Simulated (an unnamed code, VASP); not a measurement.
**One calculation of Nb3C5, two programs**

INCAR

```
SYSTEM = Nb3C5
ALGO = Normal
EDIFF = 1E-6
EDIFFG = -0.01
ENCUT = 600
GGA = PE
IBRION = 2
ISIF = 3
ISMEAR = 0
LASPH = .True.
LCHARG = .False.
LREAL = .False.
LWAVE = .False.
NELM = 80
NSW = 100
PREC = Accurate
SIGMA = 0.1
```

File KPOINTS:

```
k-points
0
Gamma
  10 10 4
  0 0 0
```

File POSCAR:

```
Nb3C5
1.0
    3.0647220077      0.0000000000      0.0000000000
    0.0000000000      3.0647220077      0.0000000000
    0.0000000000      0.0000000000      9.7301599467
Nb C
3 5
Direct
    0.5000000000      0.5000000000      0.2222156656
    0.5000000000      0.5000000000      0.7777843344
    0.0000000000      0.0000000000      0.5000000000
    0.0000000000      0.0000000000      0.1377219255
    0.5000000000      0.5000000000      0.5731305869
    0.5000000000      0.5000000000      0.4268694131
    0.0000000000      0.0000000000      0.8622780745
    0.0000000000      0.0000000000      0.0000000000
```

Input for the unnamed code:

```yaml
crystal:
  lattice:
    - [3.0647220077, 0.0, 0.0]
    - [0.0, 3.0647220077, 0.0]
    - [0.0, 0.0, 9.7301599467]
  atoms:
    - { symbol: Nb, position: [0.5, 0.5, 0.2222156656] }
    - { symbol: Nb, position: [0.5, 0.5, 0.7777843344] }
    - { symbol: Nb, position: [0.0, 0.0, 0.5] }
    - { symbol: C, position: [0.0, 0.0, 0.1377219255] }
    - { symbol: C, position: [0.5, 0.5, 0.5731305869] }
    - { symbol: C, position: [0.5, 0.5, 0.4268694131] }
    - { symbol: C, position: [0.0, 0.0, 0.8622780745] }
    - { symbol: C, position: [0.0, 0.0, 0.0] }
basis:
  ecutwfc: 420
kpoints:
  mp_grid: { grid: [10, 10, 4] }
hamiltonian:
  xc: pbe
scf:
  occupations: { method: gaussian, width: 0.1 }
output:
  forces: true
  stress: true
  eigenvalues: true
relax:
  adjacent_minimum: "off"
  f_tol: 0.01
  max_steps: 80
  cell: { stress_tol: 0.05 }
```

Change from the starting cell: species swapped into the Ti3Pd5 type (P4/mmm, No. 123).

Alike in both runs: task relaxation of cell and atoms; functional PBE; k mesh 10 × 10 × 4; occupations gaussian, width 0.1 eV; no spin polarisation.

|  | VASP | unnamed code |
| --- | --- | --- |
| version | VASP 6.6.1 | unnamed code |
| potentials or method | VASP PAW PBE potentials, release 64 (Nb_sv, C) | scalar-relativistic, plane waves, PAW |
| plane-wave cutoff (eV) | 600 | 420 |
| valence electrons in the cell | 59 | 59 |

The unnamed code gave:

* gap on the k mesh at the Fermi level, each at its own relaxed structure (eV): none
* relaxed volume (Å³/atom): 11.40
* relaxed length of the cell vector where the two differ most in proportion (Å): 9.674

Q: What did VASP give for the same quantities?

A: gap on the k mesh at the Fermi level, each at its own relaxed structure (eV): none; relaxed volume (Å³/atom): 11.38; relaxed length of the cell vector where the two differ most in proportion (Å): 9.668.

A gap of «none» marks a metal or a gap that the smearing closes.

How long it took:

|  | unnamed code | VASP |
| --- | --- | --- |
| wall time | 112 s | not given |
| run on | 1 thread | 1 core |
| processor | Arm Neoverse V2 | virtual AMD Turin |
| launch command | `dft run input.yaml --threads 1 --pin off --max-ram 2560MiB --backend cpu --events-out ev --progress --plain --runs-dir out` | `mpirun -np 1 vasp_std > vasp.out` |

Each time is that of a single run on a host shared with other jobs, which can slow it. The unnamed code's time covers its whole relaxation, of 8 steps. The unnamed code was a development build. These times show the scale of the cost.
